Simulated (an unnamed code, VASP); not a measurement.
**One calculation of Sn2GeO3, two programs**

```
CELL_PARAMETERS angstrom
3.79016 0.00000 0.00000
0.00000 3.79016 0.00000
0.00000 0.00000 14.73163
ATOMIC_POSITIONS crystal
Sn 0.00000 0.00000 0.07897
Sn 0.00000 0.00000 0.40419
Sn 0.00000 0.00000 0.75213
Sn 0.50000 0.50000 0.59098
Ge 0.50000 0.50000 0.25710
Ge 0.50000 0.50000 0.93153
O 0.00000 0.50000 0.99798
O 0.00000 0.50000 0.32346
O 0.00000 0.50000 0.67111
O 0.50000 0.00000 0.99798
O 0.50000 0.00000 0.32346
O 0.50000 0.00000 0.67111
```

Alike in both runs: task single point; functional PBE; k mesh 4 × 4 × 2; occupations gaussian, width 0.1 eV; no spin polarisation.

|  | VASP | unnamed code |
| --- | --- | --- |
| version | VASP 6.6.1 | unnamed code |
| potentials or method | VASP PAW PBE potentials, release 64 (Sn_d, Ge_d, O_h) | scalar-relativistic, plane waves, PAW |
| plane-wave cutoff (eV) | 1340 | 420 |
| valence electrons in the cell | 120 | 120 |

```csv
,VASP,unnamed code,unnamed code less VASP
gap on the k mesh at the Fermi level (eV),0.95,0.94,-0.009
least direct gap on the mesh (eV),1.49,1.52,+0.030
pressure (GPa),0.2,0.1,-0.13
"traceless stress, the component that is largest in VASP (GPa)",0.05,0.04,-0.016
rms of the force components (eV/Å),0.027,0.004,-0.0230
```

Atom by atom the forces differ by 0.028 eV/Å (rms over components).

Run times:

- unnamed code: 2.5 s of wall time on 4 threads of an AMD EPYC 9R45 (Zen 5), started by `dft run input.yaml --threads 4 --pin off --max-ram 8192MiB --backend cpu --events-out ev --progress --plain --runs-dir out`.

Each run was timed once on a host shared with other jobs, which can slow it. A time includes anything else that the run computed. The unnamed code was a development build.
